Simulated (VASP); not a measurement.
Input of a VASP 6.6.1 run:

File INCAR:

```
PREC = Accurate
ENCUT = 520
EDIFF = 1E-6
ISMEAR = 0
SIGMA = 0.15
LREAL = F
LASPH = T
NELM = 60
ALGO = Normal
ISIF = 2
LWAVE = F
LCHARG = F
GGA = PE
NBANDS = 11
```

KPOINTS

```
regular mesh
0
Gamma
  14 14 14
```

File POSCAR:

```
Sr
1.0
    0.0000000000      2.7989620000      3.1640440000
    2.7989620000      0.0000000000      3.1640440000
    2.7989620000      2.7989620000      0.0000000000
Sr
1
Direct
    0.0000000000      0.0000000000      0.0000000000
```

Potentials or basis: VASP PAW PBE potentials, release 64 (Sr_sv).

Command:

```sh
$ cat potpaw_PBE.64/Sr_sv/POTCAR > POTCAR
$ mpirun -np 1 vasp_std > vasp.out
```

Predict the pressure.

1.4 GPa.

Estimate the band gap on the k mesh.

zero (bands 5 and 6 overlap by 0.04 eV).

Stress tensor (GPa, compression positive):
```
1.74 0.00 0.00
0.00 1.74 0.00
0.00 0.00 0.64
```

Caveat: the cell differs from its parent crystal (strain -0.080 along x and y, +0.040 along z).

Cost: the PBE single point behind this took 3.5 min of wall time on one MPI rank of Intel Xeon 8259CL. The host was shared, so the time is rough.
